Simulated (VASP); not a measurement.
# Bi (R-3m) in VASP: notebook

The runs below take Bi through single point, relaxation of cell and atoms, with PBEsol.

Program: VASP 6.6.1. These are calculated values, not measurements. Logs are shortened: lines on timing, memory, paths and dates and some standing lists are left out, and cuts for length are marked.

## (1) The cell of the first run

The structure is trigonal, space group R-3m (No. 166). Conventional cell: a = 4.526 Å, b = 4.526 Å, c = 11.640 Å, α = 90.00°, β = 90.00°, γ = 120.00°. Within 4.1 Å of Bi (site symmetry 3m) lie 6 Bi at 3.08 to 3.45 Å.

## (2) Single point, PBEsol

INCAR

```
PREC = Accurate
ENCUT = 520
EDIFF = 1E-6
ISMEAR = 0
SIGMA = 0.1
LREAL = False
LASPH = True
NELM = 100
ALGO = Fast
ISIF = 2
LWAVE = False
LCHARG = False
GGA = PS
NBANDS = 22
```

KPOINTS

```
Automatic mesh
0
Gamma
  12 12 12
```

POSCAR

```
Bi
1.0
    2.2629250643      1.3065003950      3.8799988629
   -2.2629250643      1.3065003950      3.8799988629
    0.0000000000     -2.6130007901      3.8799988629
Bi
2
Direct
    0.2367594340      0.2367594340      0.2367594340
    0.7632405660      0.7632405660      0.7632405660
```

Potentials or basis: VASP PAW PBE potentials, release 64 (Bi_d).

Run with:

```
$ cat potpaw_PBE.64/Bi_d/POTCAR > POTCAR
$ mpirun -np 1 vasp_std > vasp.out
```

OUTCAR:

```text
PREC = Accurate
   ENCUT = 520
   EDIFF = 1E-6
   ISMEAR = 0
   LREAL = False
   LASPH = True
   NELM = 100
   ISIF = 2
   GGA = PS

 ion  position               nearest neighbor table
   1  0.237  0.237  0.237-   2 3.08   2 3.08   2 3.08   2 3.45   2 3.45   2 3.45
   2  0.763  0.763  0.763-   1 3.08   1 3.08   1 3.08   1 3.45   1 3.45   1 3.45

  LATTYP: Found a trigonal (rhomboedric) cell.
 ALAT       =     4.6778375672
 COS(alpha) =     0.5319631299

  Lattice vectors:

 A1 = (   2.2629250643,   1.3065003950,   3.8799988629)
 A2 = (  -2.2629250643,   1.3065003950,   3.8799988629)
 A3 = (   0.0000000000,  -2.6130007901,   3.8799988629)

Analysis of symmetry for initial positions (statically):
=====================================================================
 Subroutine PRICEL returns:
 Original cell was already a primitive cell.

 Routine SETGRP: Setting up the symmetry group for a
 trigonal (rhombohedral) supercell.

 Subroutine GETGRP returns: Found 12 space group operations
 (whereof 12 operations were pure point group operations)
 out of a pool of 12 trial point group operations.

The static configuration has the point symmetry D_3d.

Analysis of symmetry for dynamics (positions and initial velocities):
=====================================================================
 Subroutine PRICEL returns:
 Original cell was already a primitive cell.

 Routine SETGRP: Setting up the symmetry group for a
 trigonal (rhombohedral) supercell.

 Subroutine GETGRP returns: Found 12 space group operations
 (whereof 12 operations were pure point group operations)
 out of a pool of 12 trial point group operations.

The dynamic configuration has the point symmetry D_3d.

 Subroutine INISYM returns: Found 12 space group operations
 (whereof 12 operations are pure point group operations),
 and found     1 'primitive' translations

----------------------------------------------------------------------------------------

                                     Primitive cell

  volume of cell :      68.8276

  direct lattice vectors                    reciprocal lattice vectors
     2.262925064  1.306500395  3.879998863     0.220952964  0.127567253  0.085910678
    -2.262925064  1.306500395  3.879998863    -0.220952964  0.127567253  0.085910678
     0.000000000 -2.613000790  3.879998863     0.000000000 -0.255134506  0.085910678

[... 78 lines left out ...]
   LNONCOLLINEAR =      F non collinear calculations
   LSORBIT =      F    spin-orbit coupling
   LASPH  =      T    aspherical Exc in radial PAW
   ENCUT  =  520.0 eV  38.22 Ry    6.18 a.u.   8.70  8.70  8.70*2*pi/ulx,y,z
   NELM   =    100;   NELMIN=  2; NELMDL= -5     # of ELM steps
   EDIFF  = 0.1E-05   stopping-criterion for ELM
   LREAL  =      F    real-space projection
   EDIFFG = 0.1E-04   stopping-criterion for IOM
   NSW    =      0    number of steps for IOM
   IBRION =     -1    ionic relax: 0-MD 1-quasi-New 2-CG
   NFREE  =      0    steps in history (QN), initial steepest desc. (CG)
   ISIF   =      2    stress and relaxation
   ISYM   =      2    0-nonsym 1-usesym 2-fastsym
   POTIM  = 0.5000    time-step for ionic-motion
   TEBEG  =    0.0;   TEEND  =   0.0 temperature during run
   PSTRESS=    0.0 pullay stress
   NELECT =      30.0000    total number of electrons
   NUPDOWN=      -1.0000    fix difference up-down
   EMIN   =  10.00;   EMAX   =-10.00  energy-range for DOS
   EFERMI =   0.00;   METHOD = LEGACY
   ISMEAR =     0;   SIGMA  =   0.10  broadening in eV -4-tet -1-fermi 0-gaus
   EFERMI_NEDOS =   21; number of points for ismear=-14 and -15
   IALGO  =     68    algorithm
   IMIX   =      4    mixing-type and parameters
     AMIX     =   0.40;   BMIX     =  1.00
     AMIX_MAG =   1.60;   BMIX_MAG =  1.00
  volume/ion in A,a.u.               =      34.41       232.24
  Fermi-wavevector in a.u.,A,eV,Ry     =   1.241255  2.345632 20.962691  1.540714
  Thomas-Fermi vector in A             =   2.375661
   LORBIT       =      0    0 simple, 1 ext, 2 COOP (PROOUT), +10 PAW based schemes
   GGA     = PS    functional components
   LHFCALC =     F    Hartree Fock is set to
   AEXX    =    0.0000 exact exchange contribution
   IVDW    =     0    specifies the selected vdW correction
   LEPSILON=     F    determine dielectric tensor
   LRPA    =     F    only Hartree local field effects (RPA)
 non-spin polarized calculation
 RMM-DIIS sequential band-by-band and
 Gauss-broadening in eV      SIGMA  =   0.10
  energy-cutoff  :      520.00
  volume of cell :       68.83
 maximum number of plane-waves:      1877
   NGX = 17   NGY = 17   NGZ = 17

 number of electron      30.0000005 magnetization

 Free energy of the ion-electron system (eV)
  ---------------------------------------------------
  ext. energy  EPLUGINS =         0.00000000
  ---------------------------------------------------
  free energy    TOTEN  =        -8.60585441 eV

  energy without entropy =       -8.60463862  energy(sigma->0) =       -8.60524652

 E-fermi :   6.4048     XC(G=0):  -9.8120

 val. band max:        6.3973484057   @ k =   0.4167   0.0833   0.0833
 cond. band min:       6.4758194873   @ k =   0.4167   0.0000   0.0000
 fundamental gap:      0.0784710816
 Fermi energy:         6.4047635416

 k-point     1 :       0.0000    0.0000    0.0000
  band No.  band energies     occupation
      1     -16.4646      2.00000
      2     -16.4646      2.00000
      3     -16.3069      2.00000
      4     -16.3069      2.00000
      5     -16.2962      2.00000
      6     -16.1145      2.00000
[... 589 lines left out ...]
     21      14.4067      0.00000
     22      16.5986      0.00000

 [... further k-points ...]

------------------------ aborting loop because EDIFF is reached ----------------------------------------

  FORCE on cell =-STRESS in cart. coord.  units (eV):
  Direction    XX          YY          ZZ          XY          YZ          ZX
  --------------------------------------------------------------------------------------
  -------------------------------------------------------------------------------------
  Total       -0.0167125     -0.0167125     -0.0094330      0.0000000      0.0000000      0.0000000
  in kB       -0.3890347     -0.3890347     -0.2195832      0.0000000      0.0000000      0.0000000
  external PRESSURE =      -0.3325509 kB  Pullay stress =       0.0000000 kB

 VOLUME and BASIS-vectors are now :
 -----------------------------------------------------------------------------
  energy-cutoff  :      520.00
  volume of cell :       68.83
      direct lattice vectors                 reciprocal lattice vectors
     2.262925064  1.306500395  3.879998863     0.220952964  0.127567253  0.085910678
    -2.262925064  1.306500395  3.879998863    -0.220952964  0.127567253  0.085910678
     0.000000000 -2.613000790  3.879998863     0.000000000 -0.255134506  0.085910678

 POSITION                                       TOTAL-FORCE (eV/Angst)
 -----------------------------------------------------------------------------------
      0.00000     -0.00000      2.75588         0.000000     -0.000000      0.002666
      0.00000     -0.00000      8.88412         0.000000      0.000000     -0.002666
 -----------------------------------------------------------------------------------
    total drift:                                0.000000      0.000000     -0.000000

  FREE ENERGIE OF THE ION-ELECTRON SYSTEM (eV)
  ---------------------------------------------------
  free  energy   TOTEN  =        -8.6058544066 eV

  energy  without entropy=       -8.6046386250  energy(sigma->0) =       -8.60524652
```

OSZICAR:

```text
N       E                     dE             d eps       ncg     rms          rms(c)
DAV:   1     0.306079480802E+03    0.30608E+03   -0.16174E+04  8316   0.165E+03
DAV:   2     0.170897814592E+02   -0.28899E+03   -0.28205E+03  8448   0.438E+02
DAV:   3    -0.773486886057E+01   -0.24825E+02   -0.24561E+02 10038   0.142E+02
[... 11 lines left out ...]
RMM:  15    -0.860586994915E+01   -0.32633E-04   -0.14520E-04 12931   0.104E-01    0.339E-02
RMM:  16    -0.860586040778E+01    0.95414E-05   -0.48529E-05 11773   0.512E-02    0.188E-02
RMM:  17    -0.860586431168E+01   -0.39039E-05   -0.48482E-06  6176   0.186E-02    0.227E-02
RMM:  18    -0.860585609515E+01    0.82165E-05   -0.15020E-05 10539   0.441E-02    0.863E-03
RMM:  19    -0.860585415884E+01    0.19363E-05   -0.49988E-06  7516   0.242E-02    0.963E-04
RMM:  20    -0.860585440660E+01   -0.24776E-06   -0.82334E-07  4958   0.960E-03
   1 F= -.86058544E+01 E0= -.86052465E+01  d E =-.121578E-02
```

Wall time 2.9 min (1 thread of Intel Xeon 6975P-C (Granite Rapids), shared host); peak memory 0.36 GiB.

What came out:

```yaml
Free_energy: -8.6059 eV
Pressure: 0.0 GPa
Band_gap_on_the_k_mesh: zero (bands 15 and 16 overlap by 0.20 eV)
```

Forces on the atoms (eV/Å):
```
Bi   0.000  0.000  0.003
Bi   0.000  0.000 -0.003
```

Caveat: the PAW data sets were made with another functional, which shifts forces and pressure a little; spin-orbit coupling is left out, which moves the levels of the heavy elements.

## (3) Relaxation of cell and atoms, PBEsol

This run uses another cell than the first one, of 34.56 Å³/atom.

INCAR

```
ALGO = Fast ; EDIFF = 1E-6
EDIFFG = -0.005 ; ENCUT = 600
GGA = PS ; IBRION = 2
ISIF = 3 ; ISMEAR = 0
LASPH = True ; LCHARG = False
LREAL = False ; LWAVE = False
NELM = 60 ; NSW = 70
PREC = Accurate ; SIGMA = 0.1
```

KPOINTS

```
k-points
0
Gamma
  12 12 12
```

POSCAR

```
Bi
1.0
    2.2673427635      1.3090509548      3.8817323288
   -2.2673427635      1.3090509548      3.8817323288
    0.0000000000     -2.6181019097      3.8817323288
Bi
2
Direct
    0.2371283426      0.2371283426      0.2371283426
    0.7628716574      0.7628716574      0.7628716574
```

Potentials or basis: VASP PAW PBE potentials, release 64 (Bi_d).

Run with:

```
$ cat potpaw_PBE.64/Bi_d/POTCAR > POTCAR
$ mpirun -np 1 vasp_std > vasp.out
```

Run time: 12 min. Hardware: 1 thread of Intel Xeon 6975P-C (Granite Rapids), shared host; peak memory 0.44 GiB.

It converged, with:

| Property | Result |
| --- | --- |
| Free energy | -8.6065 eV |
| Relaxed volume | 34.40 Å³/atom |
| Relaxed cell | a = 4.676 Å, b = 4.676 Å, c = 4.676 Å, α = 57.90°, β = 57.90°, γ = 57.90° |
| Space group after relaxing (to 0.1 Å) | R-3m (No. 166) |
| Energy gained by relaxing | 0.2 meV/atom |
| Ionic steps | 12 |
| Pressure after relaxing | 0.0 GPa |
| Largest force after relaxing | 0.004 eV/Å |
| Band gap on the k mesh | zero (bands 15 and 16 overlap by 0.21 eV) |

Forces in eV/Å, atoms in the order of the input:
```
Bi   0.000  0.000 -0.004
Bi   0.000  0.000  0.004
```

Step by step:
| step | energy change (eV) | largest force (eV/Å) | pressure (GPa) | volume (Å³) |
| --- | --- | --- | --- | --- |
| 1 | 0.0000 | 0.0425 | -0.31 | 69.13 |
| 2 | -0.0002 | 0.0108 | 0.23 | 68.47 |
| 3 | -0.0004 | 0.0138 | 0.03 | 68.73 |
| 4 | -0.0004 | 0.0166 | 0.02 | 68.75 |
| 5 | -0.0004 | 0.0036 | 0.02 | 68.77 |
| 6 | -0.0005 | 0.0018 | 0.01 | 68.78 |
| 7 | -0.0005 | 0.0019 | 0.02 | 68.80 |
| 8 | -0.0005 | 0.0043 | -0.02 | 68.84 |
| 9 | -0.0005 | 0.0053 | -0.04 | 68.83 |
| 10 | -0.0005 | 0.0049 | -0.03 | 68.81 |
| 11 | -0.0005 | 0.0045 | -0.02 | 68.81 |
| 12 | -0.0005 | 0.0037 | -0.01 | 68.80 |

Final structure:
```
Bi
1.0
     2.26329    1.30671    3.87727
    -2.26329    1.30671    3.87727
     0.00000   -2.61342    3.87727
Bi
2
Direct
  0.23687 0.23687 0.23687
  0.76313 0.76313 0.76313
```

Levels at points of the mesh, in eV from the Fermi level:
```
           k point  band 13  band 14  band 15  band 16  band 17  band 18
(0.00, 0.00, 0.00)    -1.49    -1.24    -1.24     2.75     3.06     3.06
(0.50, 0.00, 0.00)    -1.14    -1.02    -0.28    -0.25     0.38     0.80
(0.50, 0.50, 0.00)    -4.87    -3.12    -2.99     2.41     5.06     5.40
(0.50, 0.50, 0.50)    -0.85    -0.53    -0.53     0.52     0.52     0.57
```

Caveat: the PAW data sets were made with another functional, which shifts forces and pressure a little; spin-orbit coupling is left out, which moves the levels of the heavy elements.

The gap in the log of VASP goes by the Fermi energy; the results here count the filled bands.